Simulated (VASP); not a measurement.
# ZrS2 in VASP: single point with PBE+D3(BJ)

Aim: the single point of ZrS2 with PBE+D3(BJ).

Everything below comes from runs of VASP 6.6.1. Logs are shortened: lines on timing, memory, paths and dates and some standing lists are left out, and cuts for length are marked.

## 1. The cell of the first run

The cell holds a slab with vacuum, 3 atoms: a = 3.664 Å, b = 3.664 Å, c = 24.060 Å, α = 90.00°, β = 90.00°, γ = 120.00°.

## 2. Single point, PBE+D3(BJ)

Input file INCAR:

```
SYSTEM = ZrS2
  PREC = Accurate
  ENCUT = 400
  EDIFF = 1E-6
  ISMEAR = 0
  SIGMA = 0.04
  LREAL = .FALSE.
  LASPH = .TRUE.
  NELM = 120
  ALGO = Normal
  ISIF = 2
  LWAVE = .FALSE.
  LCHARG = .TRUE.
  LDIPOL = .TRUE.
  IDIPOL = 3
  DIPOL = 0.5 0.5 0.623
  GGA = PE
  IVDW = 12
  LELF = .TRUE.
  LVHAR = .TRUE.
  LVACPOTAV = .TRUE.
  NBANDS = 19
  GGA_COMPAT = .FALSE.
  NELMDL = -8
```

Input file KPOINTS:

```
regular mesh
0
G
  12 12 1
  0 0 0
```

Input file POSCAR:

```
ZrS2
1.0
    3.6644076174      0.0000000000      0.0000000000
   -1.8322038087      3.1734700865      0.0000000000
    0.0000000000      0.0000000000     24.0600000000
S Zr
2 1
Direct
    0.0000000000      0.0000000000      0.5630611892
    0.3333333333      0.6666666667      0.6835174929
    0.6666666667      0.3333333333      0.6232594538
```

Potentials or basis: VASP PAW PBE potentials, release 64 (S, Zr_sv).

Command:

```sh
$ cat potpaw_PBE.64/S/POTCAR potpaw_PBE.64/Zr_sv/POTCAR > POTCAR
$ mpirun -np 1 vasp_std > vasp.out
```

OUTCAR:

```text
SYSTEM = ZrS2
   PREC = Accurate
   ENCUT = 400
   EDIFF = 1E-6
   ISMEAR = 0
   LREAL = .FALSE.
   LASPH = .TRUE.
   NELM = 120
   ISIF = 2
   GGA = PE
   IVDW = 12
   NELMDL = -8
 IVDW          = 12

 ion  position               nearest neighbor table
   1  0.000  0.000  0.563-   3 2.56   3 2.56   3 2.56
   2  0.333  0.667  0.684-   3 2.56   3 2.56   3 2.56
   3  0.667  0.333  0.623-   1 2.56   1 2.56   1 2.56   2 2.56   2 2.56   2 2.56

  LATTYP: Found a hexagonal cell.
 ALAT       =     3.6644076174
 C/A-ratio  =     6.5658634388

  Lattice vectors:

 A1 = (   3.6644076174,   0.0000000000,   0.0000000000)
 A2 = (  -1.8322038087,   3.1734700865,   0.0000000000)
 A3 = (   0.0000000000,   0.0000000000,  24.0600000000)

Analysis of symmetry for initial positions (statically):
=====================================================================
 Subroutine PRICEL returns:
 Original cell was already a primitive cell.

 Routine SETGRP: Setting up the symmetry group for a
 hexagonal supercell.

 Subroutine GETGRP returns: Found  6 space group operations
 (whereof  6 operations were pure point group operations)
 out of a pool of 24 trial point group operations.

The static configuration has the point symmetry C_3v.

Analysis of symmetry for dynamics (positions and initial velocities):
=====================================================================
 Subroutine PRICEL returns:
 Original cell was already a primitive cell.

 Routine SETGRP: Setting up the symmetry group for a
 hexagonal supercell.

 Subroutine GETGRP returns: Found  6 space group operations
 (whereof  6 operations were pure point group operations)
 out of a pool of 24 trial point group operations.

The dynamic configuration has the point symmetry C_3v.

 Subroutine INISYM returns: Found  6 space group operations
 (whereof  6 operations are pure point group operations),
 and found     1 'primitive' translations

----------------------------------------------------------------------------------------

                                     Primitive cell

  volume of cell :     279.7910

  direct lattice vectors                    reciprocal lattice vectors
     3.664407617  0.000000000  0.000000000     0.272895405  0.157556235  0.000000000
    -1.832203809  3.173470087  0.000000000     0.000000000  0.315112471  0.000000000
     0.000000000  0.000000000 24.060000000     0.000000000  0.000000000  0.041562760

  length of vectors
     3.664407617  3.664407617 24.060000000     0.315112471  0.315112471  0.041562760

  position of ions in fractional coordinates (direct lattice)
     0.000000000  0.000000000  0.563061189
     0.333333333  0.666666667  0.683517493
     0.666666667  0.333333333  0.623259454

  ion indices of the primitive-cell ions
   primitive index   ion index
                 1           1
                 2           2
                 3           3

----------------------------------------------------------------------------------------

 KPOINTS: regular mesh

Automatic generation of k-mesh.
 Grid dimensions read from file:
 generate k-points for:   12   12    1

 Generating k-lattice:

  Cartesian coordinates                     Fractional coordinates (reciprocal lattice)
     0.022741284  0.013129686  0.000000000     0.083333333  0.000000000  0.000000000
     0.000000000  0.026259373  0.000000000     0.000000000  0.083333333  0.000000000
     0.000000000  0.000000000  0.041562760     0.000000000  0.000000000  1.000000000

  Length of vectors
     0.026259373  0.026259373  0.041562760

  Shift w.r.t. Gamma in fractional coordinates (k-lattice)
     0.000000000  0.000000000  0.000000000

 Subroutine IBZKPT returns following result:
 ===========================================

 Found     19 irreducible k-points:

 Following reciprocal coordinates:
            Coordinates               Weight
  0.000000  0.000000  0.000000      1.000000
  0.083333  0.000000  0.000000      6.000000
  0.166667  0.000000  0.000000      6.000000
  0.250000 -0.000000  0.000000      6.000000
  0.333333  0.000000  0.000000      6.000000
  0.416667  0.000000  0.000000      6.000000
[... 11 lines left out ...]
  0.333333  0.250000  0.000000     12.000000
  0.333333  0.333333  0.000000      2.000000
   k-points           NKPTS =     19   k-points in BZ     NKDIM =     19   number of bands    NBANDS=     19
   number of dos      NEDOS =    301   number of ions     NIONS =      3
   total plane-waves  NPLWV =  92160
   dimension x,y,z NGX =    24 NGY =   24 NGZ =  160
   dimension x,y,z NGXF=    48 NGYF=   48 NGZF=  320
   ions per type =               2   1
   NGX,Y,Z   is equivalent  to a cutoff of  10.89, 10.89, 11.06 a.u.
   NGXF,Y,Z  is equivalent  to a cutoff of  21.78, 21.78, 22.11 a.u.
 SYSTEM =  ZrS2
   PREC   = accura    normal or accurate (medium, high low for compatibility)
   ISTART =      0    job   : 0-new  1-cont  2-samecut
   ICHARG =      2    charge: 1-file 2-atom 10-const
   ISPIN  =      1    spin polarized calculation?
   LNONCOLLINEAR =      F non collinear calculations
   LSORBIT =      F    spin-orbit coupling
   LASPH  =      T    aspherical Exc in radial PAW
   ENCUT  =  400.0 eV  29.40 Ry    5.42 a.u.   5.98  5.98 39.24*2*pi/ulx,y,z
   NELM   =    120;   NELMIN=  2; NELMDL= -8     # of ELM steps
   EDIFF  = 0.1E-05   stopping-criterion for ELM
   LREAL  =      F    real-space projection
   EDIFFG = 0.1E-04   stopping-criterion for IOM
   NSW    =      0    number of steps for IOM
   IBRION =     -1    ionic relax: 0-MD 1-quasi-New 2-CG
   NFREE  =      0    steps in history (QN), initial steepest desc. (CG)
   ISIF   =      2    stress and relaxation
   ISYM   =      2    0-nonsym 1-usesym 2-fastsym
   POTIM  = 0.5000    time-step for ionic-motion
   TEBEG  =    0.0;   TEEND  =   0.0 temperature during run
   PSTRESS=    0.0 pullay stress
   NELECT =      24.0000    total number of electrons
   NUPDOWN=      -1.0000    fix difference up-down
   EMIN   =  10.00;   EMAX   =-10.00  energy-range for DOS
   EFERMI =   0.00;   METHOD = LEGACY
   ISMEAR =     0;   SIGMA  =   0.04  broadening in eV -4-tet -1-fermi 0-gaus
   EFERMI_NEDOS =   21; number of points for ismear=-14 and -15
   IALGO  =     38    algorithm
   IMIX   =      4    mixing-type and parameters
     AMIX     =   0.40;   BMIX     =  1.00
     AMIX_MAG =   1.60;   BMIX_MAG =  1.00
  volume/ion in A,a.u.               =      93.26       629.37
  Fermi-wavevector in a.u.,A,eV,Ry     =   0.721995  1.364372  7.092394  0.521276
  Thomas-Fermi vector in A             =   1.811844
   LORBIT       =      0    0 simple, 1 ext, 2 COOP (PROOUT), +10 PAW based schemes
   GGA     = PE    functional components
   LHFCALC =     F    Hartree Fock is set to
   AEXX    =    0.0000 exact exchange contribution
   IVDW    =    12    specifies the selected vdW correction
   LEPSILON=     F    determine dielectric tensor
   LRPA    =     F    only Hartree local field effects (RPA)
 non-spin polarized calculation
 Gauss-broadening in eV      SIGMA  =   0.04
  energy-cutoff  :      400.00
  volume of cell :      279.79
 maximum number of plane-waves:      5130
 NGX is ok and might be reduce to    24
   NGX = 11   NGY = 11   NGZ = 79

 dipolmoment           0.000000      0.000000     -0.000001 electrons x Angstroem

 number of electron      24.0000005 magnetization

 dipolmoment           0.000000      0.000000      0.000294 electrons x Angstroem

 Free energy of the ion-electron system (eV)
  ---------------------------------------------------
  ext. energy  EPLUGINS =         0.00000000
  ---------------------------------------------------
  free energy    TOTEN  =       -21.43048667 eV

  energy without entropy =      -21.43048667  energy(sigma->0) =      -21.43048667

 E-fermi :  -3.4383     XC(G=0):  -2.7419

 val. band max:       -3.7635157085   @ k =   0.0000   0.0000   0.0000
 cond. band min:      -2.6038031886   @ k =   0.5000  -0.0000   0.0000
 fundamental gap:      1.1597125199
 Fermi energy:        -3.4383476085

 k-point     1 :       0.0000    0.0000    0.0000
  band No.  band energies     occupation
      1     -52.6204      2.00000
      2     -30.6851      2.00000
      3     -30.5291      2.00000
      4     -30.5291      2.00000
      5     -16.1625      2.00000
      6     -15.0068      2.00000
[... 11 lines left out ...]
     18       1.7874      0.00000
     19       2.2745      0.00000

 k-point     2 :       0.0833    0.0000    0.0000
  band No.  band energies     occupation
      1     -52.6192      2.00000
      2     -30.6812      2.00000
      3     -30.5472      2.00000
      4     -30.5330      2.00000
      5     -16.0914      2.00000
      6     -15.0178      2.00000
[... 11 lines left out ...]
     18       1.9910      0.00000
     19       2.4208      0.00000

 k-point     3 :       0.1667    0.0000    0.0000
  band No.  band energies     occupation
      1     -52.6157      2.00000
      2     -30.6706      2.00000
      3     -30.5963      2.00000
      4     -30.5435      2.00000
      5     -15.8939      2.00000
      6     -15.0461      2.00000
[... 11 lines left out ...]
     18       2.4693      0.00000
     19       2.7892      0.00000

 k-point     4 :       0.2500   -0.0000    0.0000
  band No.  band energies     occupation
      1     -52.6109      2.00000
      2     -30.6658      2.00000
      3     -30.6528      2.00000
      4     -30.5580      2.00000
      5     -15.6220      2.00000
      6     -15.0724      2.00000
[... 297 lines left out ...]
     18       4.2980      0.00000
     19       4.4170      0.00000

 k-point    18 :       0.3333    0.2500    0.0000
  band No.  band energies     occupation
      1     -52.5995      2.00000
      2     -30.7434      2.00000
      3     -30.6664      2.00000
      4     -30.6211      2.00000
      5     -15.0922      2.00000
      6     -14.9417      2.00000
[... 11 lines left out ...]
     18       4.4443      0.00000
     19       4.7459      0.00000

 k-point    19 :       0.3333    0.3333    0.0000
  band No.  band energies     occupation
      1     -52.5989      2.00000
      2     -30.7103      2.00000
      3     -30.7101      2.00000
      4     -30.6193      2.00000
      5     -15.0002      2.00000
      6     -14.9953      2.00000
[... 11 lines left out ...]
     18       4.8901      0.00000
     19       5.3232      0.00000

------------------------ aborting loop because EDIFF is reached ----------------------------------------

 vacuum level on the upper side and lower side of the slab       (xc-potential included)        -0.108        -0.109

 Edisp (eV)   -0.73153

 E8    (eV) :    -0.3319

  FORCE on cell =-STRESS in cart. coord.  units (eV):
  Direction    XX          YY          ZZ          XY          YZ          ZX
  --------------------------------------------------------------------------------------
  -------------------------------------------------------------------------------------
  Total      -0.28611    -0.28611     0.05370    -0.00000     0.00000    -0.00000
  in kB      -1.63835    -1.63835     0.30753    -0.00000     0.00000    -0.00000
  external pressure =       -0.99 kB  Pullay stress =        0.00 kB

 VOLUME and BASIS-vectors are now :
 -----------------------------------------------------------------------------
  energy-cutoff  :      400.00
  volume of cell :      279.79
      direct lattice vectors                 reciprocal lattice vectors
     3.664407617  0.000000000  0.000000000     0.272895405  0.157556235  0.000000000
    -1.832203809  3.173470087  0.000000000     0.000000000  0.315112471  0.000000000
     0.000000000  0.000000000 24.060000000     0.000000000  0.000000000  0.041562760

 POSITION                                       TOTAL-FORCE (eV/Angst)
 -----------------------------------------------------------------------------------
      0.00000      0.00000     13.54725        -0.000000      0.000000     -0.040296
     -0.00000      2.11565     16.44543        -0.000000     -0.000000      0.028875
      1.83220      1.05782     14.99562         0.000000      0.000000      0.011421
 -----------------------------------------------------------------------------------
    total drift:                               -0.000000      0.000000     -0.000058

  FREE ENERGIE OF THE ION-ELECTRON SYSTEM (eV)
  ---------------------------------------------------
  free  energy   TOTEN  =       -22.1620166132 eV

  energy  without entropy=      -22.1620166132  energy(sigma->0) =      -22.16201661

 vacuum level on the upper side and lower side of the slab         2.662         2.657
```

It took 95 s on 1 thread of Intel Xeon (Emerald Rapids), shared host; peak memory 0.32 GiB.

Results:

```yaml
Free_energy: -22.1620 eV
Largest_force: 0.040 eV/Å
Band_gap_on_the_k_mesh: 1.16 eV (least direct gap 1.69 eV)
Dispersion_energy_per_atom: -0.244 eV
Ionisation_potential_of_the_upper_face: 6.43 eV
```

Forces in eV/Å, atoms in the order of the input:
```
S    0.000  0.000 -0.040
S    0.000  0.000  0.029
Zr   0.000  0.000  0.011
```

Levels at points of the mesh, in eV from the valence-band top:
| k point | band 9 | band 10 | band 11 | band 12 | band 13 | band 14 | band 15 | band 16 |
| --- | --- | --- | --- | --- | --- | --- | --- | --- |
| (0.00, 0.00, 0.00) | -2.62 | -0.83 | 0.00 | 0.00 | 1.69 | 1.69 | 2.62 | 5.26 |
| (0.50, 0.00, 0.00) | -2.40 | -2.24 | -1.15 | -0.93 | 1.16 | 3.42 | 3.72 | 5.63 |
